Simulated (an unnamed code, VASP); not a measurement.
## One calculation of LiGeBr3, two programs

```
Li Ge Br
1.0
    -0.77386   -0.04390    6.39167
     7.77007    0.19181   -1.08257
     0.19149    7.95388   -0.06252
Li Ge Br
2 2 6
Direct
  0.24824 0.14746 0.61040
  0.78197 0.31196 0.89144
  0.01474 0.49883 0.50982
  0.06750 0.97373 0.10229
  0.27382 0.94058 0.36874
  0.95429 0.62489 0.78789
  0.39388 0.47793 0.55279
  0.85636 0.17194 0.62324
  0.01374 0.27452 0.14543
  0.39544 0.07817 0.90796
```

Change from the starting cell: cell x1, atoms moved at random (sigma 0.1 Å) and cell strained at random (1.5 %), then relaxed without symmetry.

Alike in both runs: functional PBE; k mesh 4 × 2 × 2; occupations gaussian, width 0.1 eV; no spin polarisation.

The unnamed code relaxed the structure, and its values are those at the end. VASP's run is a single point on that final structure, the one shown.

|  | VASP | unnamed code |
| --- | --- | --- |
| version | VASP 6.6.1 | unnamed code |
| potentials or method | VASP PAW PBE potentials, release 64 (Li_sv, Ge_d, Br), cutoff 520 eV | scalar-relativistic, plane waves, PAW |
| valence electrons in the cell | 76 | 76 |

|  | VASP | unnamed code | unnamed code less VASP |
| --- | --- | --- | --- |
| gap on the k mesh at the Fermi level (eV) | 3.12 | 3.13 | +0.014 |
| least direct gap on the mesh (eV) | 3.16 | 3.17 | +0.014 |
| rms of the force components (eV/Å) | 0.012 | 0.012 | +0.0003 |

Noted on VASP's run: the cutoff is under 1.25 times that of the potentials, so the pressure is a little rough.

Run times:

- unnamed code: 255 s of wall time on 1 thread of an Intel Xeon 6975P-C (Granite Rapids), started by `dft run input.yaml --threads 1 --pin off --max-ram 2560MiB --backend cpu --events-out ev --progress --plain --runs-dir out`.

Each run was timed once on a host shared with other jobs, which can slow it. The unnamed code's time covers its whole relaxation, of 37 steps. The unnamed code was a development build.
